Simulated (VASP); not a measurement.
# BaZrO3 (Pm-3m) in VASP: further runs

Runs on BaZrO3. Level: r2SCAN. Tasks: single point.

Everything below comes from runs of VASP 6.6.1. Logs are shortened: lines on timing, memory, paths and dates and some standing lists are left out, and cuts for length are marked.

### 1 The cell of the first run

The structure is cubic, space group Pm-3m (No. 221). Conventional cell: a = 4.163 Å, b = 4.163 Å, c = 4.163 Å, α = 90.00°, β = 90.00°, γ = 90.00°. Ba (site symmetry m-3m) has 12 O at 2.94 Å and 8 Zr at 3.61 Å within 3.9 Å. Zr (site symmetry m-3m) has 6 O at 2.08 Å within 2.8 Å. Within 2.8 Å of O (site symmetry 4/mmm) lie 2 Zr at 2.08 Å.

### 2 Single point, r2SCAN (strain -1.0%)

The input, POSCAR:

```
BaZrO3
1.0
    4.1633013651      0.0000000000      0.0000000000
    0.0000000000      4.1633013651      0.0000000000
    0.0000000000      0.0000000000      4.1633013651
Ba Zr O
1 1 3
Direct
    0.0000000000      0.0000000000      0.0000000000
    0.5000000000      0.5000000000      0.5000000000
    0.5000000000      0.5000000000      0.0000000000
    0.5000000000      0.0000000000      0.5000000000
    0.0000000000      0.5000000000      0.5000000000
```

The input, INCAR.step1:

```
SYSTEM = BaZrO3
  PREC = Accurate
  ENCUT = 520
  ISMEAR = 0
  SIGMA = 0.01
  LREAL = .False.
  LASPH = .True.
  NELM = 100
  NBANDS = 28
  GGA = PE
  ALGO = Normal
  EDIFF = 1E-4
  LWAVE = .True.
  LCHARG = .False.
```

The input, INCAR.step2:

```
SYSTEM = BaZrO3
  PREC = Accurate
  ENCUT = 520
  EDIFF = 1E-6
  ISMEAR = 0
  SIGMA = 0.01
  LREAL = .False.
  LASPH = .True.
  NELM = 100
  ALGO = Normal
  ISIF = 2
  LWAVE = .False.
  LCHARG = .False.
  METAGGA = R2SCAN
  LMIXTAU = .True.
  NBANDS = 28
  ISTART = 1
```

The input, KPOINTS:

```
regular mesh
0
Gamma
  6 6 6
  0 0 0
```

Potentials or basis: VASP PAW PBE potentials, release 64 (Ba_sv, Zr_sv, O).

Launch:

```console
> cat potpaw_PBE.64/Ba_sv/POTCAR potpaw_PBE.64/Zr_sv/POTCAR potpaw_PBE.64/O/POTCAR > POTCAR
> cp INCAR.step1 INCAR
> mpirun -np 1 vasp_std > vasp.out
> cp INCAR.step2 INCAR
> mpirun -np 1 vasp_std > vasp.out
```

OUTCAR:

```text
SYSTEM = BaZrO3
   PREC = Accurate
   ENCUT = 520
   EDIFF = 1E-6
   ISMEAR = 0
   LREAL = .False.
   LASPH = .True.
   NELM = 100
   ISIF = 2
   METAGGA = R2SCAN
   ISTART = 1

 ion  position               nearest neighbor table
   1  0.000  0.000  0.000-   3 2.94   4 2.94   5 2.94   4 2.94   5 2.94   3 2.94   5 2.94   5 2.94
                             3 2.94   4 2.94   4 2.94   3 2.94   2 3.61   2 3.61   2 3.61   2 3.61
   2  0.500  0.500  0.500-   3 2.08   4 2.08   5 2.08   3 2.08   4 2.08   5 2.08   1 3.61   1 3.61
                             1 3.61   1 3.61   1 3.61   1 3.61   1 3.61   1 3.61
   3  0.500  0.500  0.000-   2 2.08   2 2.08   1 2.94   1 2.94   1 2.94   1 2.94
   4  0.500  0.000  0.500-   2 2.08   2 2.08   1 2.94   1 2.94   1 2.94   1 2.94
   5  0.000  0.500  0.500-   2 2.08   2 2.08   1 2.94   1 2.94   1 2.94   1 2.94

  LATTYP: Found a simple cubic cell.
 ALAT       =     4.1633013651

  Lattice vectors:

 A1 = (   4.1633013651,   0.0000000000,   0.0000000000)
 A2 = (   0.0000000000,   4.1633013651,   0.0000000000)
 A3 = (   0.0000000000,   0.0000000000,   4.1633013651)

Analysis of symmetry for initial positions (statically):
=====================================================================
 Subroutine PRICEL returns:
 Original cell was already a primitive cell.

 Routine SETGRP: Setting up the symmetry group for a
 simple cubic supercell.

 Subroutine GETGRP returns: Found 48 space group operations
 (whereof 48 operations were pure point group operations)
 out of a pool of 48 trial point group operations.

The static configuration has the point symmetry O_h .

Analysis of symmetry for dynamics (positions and initial velocities):
=====================================================================
 Subroutine PRICEL returns:
 Original cell was already a primitive cell.

 Routine SETGRP: Setting up the symmetry group for a
 simple cubic supercell.

 Subroutine GETGRP returns: Found 48 space group operations
 (whereof 48 operations were pure point group operations)
 out of a pool of 48 trial point group operations.

The dynamic configuration has the point symmetry O_h .

 Subroutine INISYM returns: Found 48 space group operations
 (whereof 48 operations are pure point group operations),
 and found     1 'primitive' translations

----------------------------------------------------------------------------------------

                                     Primitive cell

  volume of cell :      72.1628

  direct lattice vectors                    reciprocal lattice vectors
     4.163301365  0.000000000  0.000000000     0.240193998  0.000000000  0.000000000
     0.000000000  4.163301365  0.000000000     0.000000000  0.240193998  0.000000000
     0.000000000  0.000000000  4.163301365     0.000000000  0.000000000  0.240193998

  length of vectors
     4.163301365  4.163301365  4.163301365     0.240193998  0.240193998  0.240193998

  position of ions in fractional coordinates (direct lattice)
     0.000000000  0.000000000  0.000000000
     0.500000000  0.500000000  0.500000000
     0.500000000  0.500000000  0.000000000
     0.500000000  0.000000000  0.500000000
     0.000000000  0.500000000  0.500000000

  ion indices of the primitive-cell ions
   primitive index   ion index
                 1           1
                 2           2
                 3           3
                 4           4
                 5           5

----------------------------------------------------------------------------------------

 KPOINTS: regular mesh

Automatic generation of k-mesh.
 Grid dimensions read from file:
 generate k-points for:    6    6    6

 Generating k-lattice:

  Cartesian coordinates                     Fractional coordinates (reciprocal lattice)
     0.040032333  0.000000000  0.000000000     0.166666667  0.000000000  0.000000000
     0.000000000  0.040032333  0.000000000     0.000000000  0.166666667  0.000000000
     0.000000000  0.000000000  0.040032333     0.000000000  0.000000000  0.166666667

  Length of vectors
     0.040032333  0.040032333  0.040032333

  Shift w.r.t. Gamma in fractional coordinates (k-lattice)
     0.000000000  0.000000000  0.000000000

 Subroutine IBZKPT returns following result:
 ===========================================

 Found     20 irreducible k-points:

 Following reciprocal coordinates:
            Coordinates               Weight
  0.000000  0.000000  0.000000      1.000000
  0.166667  0.000000  0.000000      6.000000
  0.333333  0.000000  0.000000      6.000000
  0.500000  0.000000  0.000000      3.000000
  0.166667  0.166667  0.000000     12.000000
  0.333333  0.166667  0.000000     24.000000
[... 12 lines left out ...]
  0.500000  0.500000  0.333333      6.000000
  0.500000  0.500000  0.500000      1.000000
   k-points           NKPTS =     20   k-points in BZ     NKDIM =     20   number of bands    NBANDS=     28
   number of dos      NEDOS =    301   number of ions     NIONS =      5
   total plane-waves  NPLWV =  32768
   dimension x,y,z NGX =    32 NGY =   32 NGZ =   32
   dimension x,y,z NGXF=    64 NGYF=   64 NGZF=   64
   ions per type =               1   1   3
   NGX,Y,Z   is equivalent  to a cutoff of  12.78, 12.78, 12.78 a.u.
   NGXF,Y,Z  is equivalent  to a cutoff of  25.56, 25.56, 25.56 a.u.
 SYSTEM =  BaZrO3
   PREC   = accura    normal or accurate (medium, high low for compatibility)
   ISTART =      1    job   : 0-new  1-cont  2-samecut
   ICHARG =      0    charge: 1-file 2-atom 10-const
   ISPIN  =      1    spin polarized calculation?
   LNONCOLLINEAR =      F non collinear calculations
   LSORBIT =      F    spin-orbit coupling
   LASPH  =      T    aspherical Exc in radial PAW
   ENCUT  =  520.0 eV  38.22 Ry    6.18 a.u.   7.74  7.74  7.74*2*pi/ulx,y,z
   NELM   =    100;   NELMIN=  2; NELMDL=  0     # of ELM steps
   EDIFF  = 0.1E-05   stopping-criterion for ELM
   LREAL  =      F    real-space projection
   EDIFFG = 0.1E-04   stopping-criterion for IOM
   NSW    =      0    number of steps for IOM
   IBRION =     -1    ionic relax: 0-MD 1-quasi-New 2-CG
   NFREE  =      0    steps in history (QN), initial steepest desc. (CG)
   ISIF   =      2    stress and relaxation
   ISYM   =      2    0-nonsym 1-usesym 2-fastsym
   POTIM  = 0.5000    time-step for ionic-motion
   TEBEG  =    0.0;   TEEND  =   0.0 temperature during run
   PSTRESS=    0.0 pullay stress
   NELECT =      40.0000    total number of electrons
   NUPDOWN=      -1.0000    fix difference up-down
   EMIN   =  10.00;   EMAX   =-10.00  energy-range for DOS
   EFERMI =   0.00;   METHOD = LEGACY
   ISMEAR =     0;   SIGMA  =   0.01  broadening in eV -4-tet -1-fermi 0-gaus
   EFERMI_NEDOS =   21; number of points for ismear=-14 and -15
   IALGO  =     38    algorithm
   IMIX   =      4    mixing-type and parameters
     AMIX     =   0.40;   BMIX     =  1.00
     AMIX_MAG =   1.60;   BMIX_MAG =  1.00
  volume/ion in A,a.u.               =      14.43        97.40
  Fermi-wavevector in a.u.,A,eV,Ry     =   1.344798  2.541299 24.605878  1.808481
  Thomas-Fermi vector in A             =   2.472762
   LORBIT       =      0    0 simple, 1 ext, 2 COOP (PROOUT), +10 PAW based schemes
   METAGGA = R2SCAN    functional components
   LHFCALC =     F    Hartree Fock is set to
   AEXX    =    0.0000 exact exchange contribution
   IVDW    =     0    specifies the selected vdW correction
   LEPSILON=     F    determine dielectric tensor
   LRPA    =     F    only Hartree local field effects (RPA)
 non-spin polarized calculation
 Gauss-broadening in eV      SIGMA  =   0.01
  energy-cutoff  :      520.00
  volume of cell :       72.16
 maximum number of plane-waves:      1980
 NGX is ok and might be reduce to    32
   NGX = 15   NGY = 15   NGZ = 15

 number of electron      40.0000011 magnetization

 Free energy of the ion-electron system (eV)
  ---------------------------------------------------
  ext. energy  EPLUGINS =         0.00000000
  ---------------------------------------------------
  free energy    TOTEN  =       -85.05347536 eV

  energy without entropy =      -85.05347536  energy(sigma->0) =      -85.05347536

 E-fermi :   3.7773     XC(G=0): -11.5009

 val. band max:        3.6291241441   @ k =   0.5000   0.5000   0.5000
 cond. band min:       7.3809863314   @ k =   0.0000   0.0000   0.0000
 fundamental gap:      3.7518621873
 Fermi energy:         3.7772741725

 k-point     1 :       0.0000    0.0000    0.0000
  band No.  band energies     occupation
      1     -44.7470      2.00000
      2     -22.3067      2.00000
      3     -22.2196      2.00000
      4     -22.2196      2.00000
      5     -22.2196      2.00000
      6     -13.7461      2.00000
[... 20 lines left out ...]
     27      11.8286      0.00000
     28      11.8286      0.00000

 k-point     2 :       0.1667    0.0000    0.0000
  band No.  band energies     occupation
      1     -44.7459      2.00000
      2     -22.4286      2.00000
      3     -22.2177      2.00000
      4     -22.2177      2.00000
      5     -22.1615      2.00000
      6     -13.7601      2.00000
[... 20 lines left out ...]
     27      11.8308      0.00000
     28      12.5662      0.00000

 k-point     3 :       0.3333    0.0000    0.0000
  band No.  band energies     occupation
      1     -44.7438      2.00000
      2     -22.6017      2.00000
      3     -22.2137      2.00000
      4     -22.2137      2.00000
      5     -22.1074      2.00000
      6     -13.8763      2.00000
[... 20 lines left out ...]
     27      11.9624      0.00000
     28      12.5143      0.00000

 k-point     4 :       0.5000    0.0000    0.0000
  band No.  band energies     occupation
      1     -44.7427      2.00000
      2     -22.6788      2.00000
      3     -22.2117      2.00000
      4     -22.2117      2.00000
      5     -22.0861      2.00000
      6     -13.9390      2.00000
[... 454 lines left out ...]
     27      12.6136      0.00000
     28      13.3178      0.00000

 k-point    19 :       0.5000    0.5000    0.3333
  band No.  band energies     occupation
      1     -44.7353      2.00000
      2     -22.5216      2.00000
      3     -22.5216      2.00000
      4     -22.4443      2.00000
      5     -22.1663      2.00000
      6     -12.7592      2.00000
[... 20 lines left out ...]
     27      12.8837      0.00000
     28      13.6387      0.00000

 k-point    20 :       0.5000    0.5000    0.5000
  band No.  band energies     occupation
      1     -44.7342      2.00000
      2     -22.5188      2.00000
      3     -22.5188      2.00000
      4     -22.5188      2.00000
      5     -22.1561      2.00000
      6     -12.4431      2.00000
[... 20 lines left out ...]
     27      13.5092      0.00000
     28      13.5092      0.00000

------------------------ aborting loop because EDIFF is reached ----------------------------------------

  FORCE on cell =-STRESS in cart. coord.  units (eV):
  Direction    XX          YY          ZZ          XY          YZ          ZX
  --------------------------------------------------------------------------------------
  -------------------------------------------------------------------------------------
  Total        2.8776252      2.8776252      2.8776252      0.0000000      0.0000000      0.0000000
  in kB       63.8897614     63.8897614     63.8897614      0.0000000      0.0000000      0.0000000
  external PRESSURE =      63.8897614 kB  Pullay stress =       0.0000000 kB

 VOLUME and BASIS-vectors are now :
 -----------------------------------------------------------------------------
  energy-cutoff  :      520.00
  volume of cell :       72.16
      direct lattice vectors                 reciprocal lattice vectors
     4.163301365  0.000000000  0.000000000     0.240193998  0.000000000  0.000000000
     0.000000000  4.163301365  0.000000000     0.000000000  0.240193998  0.000000000
     0.000000000  0.000000000  4.163301365     0.000000000  0.000000000  0.240193998

 POSITION                                       TOTAL-FORCE (eV/Angst)
 -----------------------------------------------------------------------------------
      0.00000      0.00000      0.00000         0.000000      0.000000      0.000000
      2.08165      2.08165      2.08165         0.000000      0.000000      0.000000
      2.08165      2.08165      0.00000         0.000000      0.000000      0.000000
      2.08165      0.00000      2.08165         0.000000      0.000000      0.000000
      0.00000      2.08165      2.08165         0.000000      0.000000      0.000000
 -----------------------------------------------------------------------------------
    total drift:                                0.000000     -0.000000     -0.000000

  FREE ENERGIE OF THE ION-ELECTRON SYSTEM (eV)
  ---------------------------------------------------
  free  energy   TOTEN  =       -85.0534753553 eV

  energy  without entropy=      -85.0534753553  energy(sigma->0) =      -85.05347536
```

Run time: 64 s. Hardware: 1 thread of AMD EPYC 9R45 (Zen 5), shared host; peak memory 0.18 GiB.

What came out:

* Free energy: -85.0535 eV
* Pressure: 6.4 GPa
* Band gap on the k mesh: 3.75 eV (least direct gap 3.97 eV)

Caveat: the cell differs from its parent crystal (strain -1.0%); the cell stands under pressure; the PAW data sets were made with another functional, which shifts forces and pressure a little; spin-orbit coupling is left out, which moves the levels of the heavy elements. A k mesh can miss the band edges.

### 3 Single point, r2SCAN, non-collinear spin, zero start, spin-orbit coupling (strain -3.0%)

POSCAR: that of step 2 with these lines changed.

```diff
@@ -2,5 +2,5 @@
 1.0
-    4.1633013651      0.0000000000      0.0000000000
-    0.0000000000      4.1633013651      0.0000000000
-    0.0000000000      0.0000000000      4.1633013651
+    4.0791942668      0.0000000000      0.0000000000
+    0.0000000000      4.0791942668      0.0000000000
+    0.0000000000      0.0000000000      4.0791942668
 Ba Zr O
```

The input, INCAR.step1:

```
PREC = Accurate ; ENCUT = 520
ISMEAR = 0 ; SIGMA = 0.01
LREAL = False ; LASPH = True
NELM = 150 ; LNONCOLLINEAR = True
MAGMOM = 0 0 0 0 0 0 0 0 0 0 0 0 0 0 0 ; LSORBIT = True
GGA_COMPAT = False ; LMAXMIX = 4
NBANDS = 55 ; GGA = PE
ALGO = Normal ; EDIFF = 1E-4
LWAVE = True ; LCHARG = False
```

The input, INCAR.step2:

```
PREC = Accurate ; ENCUT = 520
EDIFF = 1E-6 ; ISMEAR = 0
SIGMA = 0.01 ; LREAL = False
LASPH = True ; NELM = 150
ALGO = Normal ; ISIF = 2
LWAVE = False ; LCHARG = True
LNONCOLLINEAR = True ; MAGMOM = 0 0 0 0 0 0 0 0 0 0 0 0 0 0 0
LORBIT = 11 ; LSORBIT = True
GGA_COMPAT = False ; LORBMOM = True
LMAXMIX = 4 ; METAGGA = R2SCAN
LMIXTAU = True ; LVHAR = True
NBANDS = 55 ; ISTART = 1
```

The input, KPOINTS:

```
regular mesh
0
Gamma
  6 6 6
```

Potentials or basis: VASP PAW PBE potentials, release 64 (Ba_sv, Zr_sv, O).

Launch:

```console
> cat potpaw_PBE.64/Ba_sv/POTCAR potpaw_PBE.64/Zr_sv/POTCAR potpaw_PBE.64/O/POTCAR > POTCAR
> cp INCAR.step1 INCAR
> mpirun -np 1 vasp_ncl > vasp.out
> cp INCAR.step2 INCAR
> mpirun -np 1 vasp_ncl > vasp.out
```

Wall time 24 min (1 thread of Oxide Virtual Turin-like, shared host); peak memory 0.36 GiB.

Results (log left out):

```
Free energy                                           : -84.9537 eV
Pressure                                              : 19.7 GPa
Net moment                                            : 0.00 μB per cell
Valence electrons inside the program's atomic spheres : Ba 7.97; Zr 9.82; O 5.13
```

Moments on the atoms (μB; x, y, z):
```
Ba  0.00 0.00 0.00
Zr  0.00 0.00 0.00
O   0.00 0.00 0.00
O   0.00 0.00 0.00
O   0.00 0.00 0.00
```

Caveat: the cell differs from its parent crystal (strain -3.0%); the cell stands under pressure; the PAW data sets were made with another functional, which shifts forces and pressure a little.

### 4 Single point, r2SCAN, non-collinear spin, zero start, spin-orbit coupling (strain -2.0%)

POSCAR: that of step 3 with these lines changed.

```diff
@@ -2,5 +2,5 @@
 1.0
-    4.0791942668      0.0000000000      0.0000000000
-    0.0000000000      4.0791942668      0.0000000000
-    0.0000000000      0.0000000000      4.0791942668
+    4.1212478159      0.0000000000      0.0000000000
+    0.0000000000      4.1212478159      0.0000000000
+    0.0000000000      0.0000000000      4.1212478159
 Ba Zr O
```

The input, INCAR.step1:

```
SYSTEM = BaZrO3
PREC = Accurate ; ENCUT = 520
ISMEAR = 0 ; SIGMA = 0.01
LREAL = .False. ; LASPH = .True.
NELM = 150 ; MAGMOM = 0 0 0 0 0 0 0 0 0 0 0 0 0 0 0
LSORBIT = .True. ; GGA_COMPAT = .False.
LMAXMIX = 4 ; NBANDS = 55
GGA = PE ; ALGO = Normal
EDIFF = 1E-4 ; LWAVE = .True.
LCHARG = .False.
```

The input, INCAR.step2:

```
SYSTEM = BaZrO3
PREC = Accurate ; ENCUT = 520
EDIFF = 1E-7 ; ISMEAR = 0
SIGMA = 0.01 ; LREAL = .False.
LASPH = .True. ; NELM = 150
ALGO = Normal ; ISIF = 2
LWAVE = .False. ; LCHARG = .True.
MAGMOM = 0 0 0 0 0 0 0 0 0 0 0 0 0 0 0 ; LORBIT = 11
LSORBIT = .True. ; GGA_COMPAT = .False.
LORBMOM = .True. ; LMAXMIX = 4
METAGGA = R2SCAN ; LMIXTAU = .True.
LVHAR = .True. ; NBANDS = 55
ISTART = 1
```

The input, KPOINTS:

```
Automatic mesh
0
Gamma
  6 6 6
  0 0 0
```

Launch:

```console
> cat potpaw_PBE.64/Ba_sv/POTCAR potpaw_PBE.64/Zr_sv/POTCAR potpaw_PBE.64/O/POTCAR > POTCAR
> cp INCAR.step1 INCAR
> mpirun -np 1 vasp_ncl > vasp.out
> cp INCAR.step2 INCAR
> mpirun -np 1 vasp_ncl > vasp.out
```

Run time: 23 min. Hardware: 1 thread of Oxide Virtual Turin-like, shared host; peak memory 0.41 GiB.

Results (log left out):

```
Free energy                                           : -85.1683 eV
Pressure                                              : 12.6 GPa
Net moment                                            : 0.00 μB per cell
Valence electrons inside the program's atomic spheres : Ba 7.95; Zr 9.75; O 5.11
```

Moments on the atoms (μB; x, y, z):
```
Ba  0.00 0.00 0.00
Zr  0.00 0.00 0.00
O   0.00 0.00 0.00
O   0.00 0.00 0.00
O   0.00 0.00 0.00
```

Caveat: the cell differs from its parent crystal (strain -2.0%); the cell stands under pressure; the PAW data sets were made with another functional, which shifts forces and pressure a little.

### 5 Overview

| spin | cell | pressure (GPa) | moment (μB) |
| --- | --- | --- | --- |
| off | a = 4.163 Å, 5 atoms | 6.4 | - |
| non-collinear, zero start, SOC | a = 4.079 Å, 5 atoms | 19.7 | 0.00 |
| non-collinear, zero start, SOC | a = 4.121 Å, 5 atoms | 12.6 | 0.00 |

Alike in all rows: task single point; level r2SCAN; potentials or basis VASP PAW PBE potentials, release 64 (Ba_sv, Zr_sv, O); k mesh 6 × 6 × 6; cutoff (eV) 520; smearing gaussian 0.01 eV.

Caveats: the cell stands under pressure; the PAW data sets were made with another functional, which shifts forces and pressure a little; spin-orbit coupling is left out, which moves the levels of the heavy elements (at least some runs).

Absolute energies hang on the potentials; compare differences alone.
